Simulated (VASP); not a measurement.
A run of VASP 6.6.1 is set up as follows.

The input INCAR:

```
PREC     = Accurate       # precision mode
ENCUT    = 500            # plane-wave cutoff, eV
EDIFF    = 1E-7           # SCF threshold, eV
ISMEAR   = 0              # smearing method
SIGMA    = 0.02           # smearing width, eV
LREAL    = F              # projectors in reciprocal space
LASPH    = T              # aspherical terms in the spheres
NELM     = 120            # most SCF steps
ALGO     = Normal         # electronic algorithm
ISIF     = 3              # what is computed and relaxed
LWAVE    = F              # write WAVECAR
LCHARG   = F              # write CHGCAR
GGA      = PE             # functional
IBRION   = 2              # ionic algorithm
NSW      = 100            # ionic steps
EDIFFG   = -0.005         # ionic threshold
GGA_COMPAT= F            
NELMIN   = 4
```

KPOINTS

```
Automatic mesh
0
Gamma
  8 8 8
```

POSCAR

```
AlAs
1.0
    0.0000000000      2.8304000000      2.8304000000
    2.8304000000      0.0000000000      2.8304000000
    2.8304000000      2.8304000000      0.0000000000
Al As
1 1
Direct
    0.0000000000      0.0000000000      0.0000000000
    0.2500000000      0.2500000000      0.2500000000
```

Potentials or basis: VASP PAW PBE potentials, release 64 (Al, As).

The run is started by

```console
$ cat potpaw_PBE.64/Al/POTCAR potpaw_PBE.64/As/POTCAR > POTCAR
$ mpirun -np 1 vasp_std > vasp.out
```

(1) Predict the relaxed cell.

(2) Estimate the relaxed volume.

(3) Predict the band gap on the k mesh.

Results:

(1) a = 4.054 Å, b = 4.054 Å, c = 4.054 Å, α = 60.00°, β = 60.00°, γ = 60.00°.

(2) 23.55 Å³/atom.

(3) 1.50 eV (least direct gap 1.76 eV).

Timing: the PBE cell relaxation behind this (2 atoms in its input) took 24 s on one MPI rank of Intel Xeon 8259CL. The host was shared with other jobs, which can slow a run.
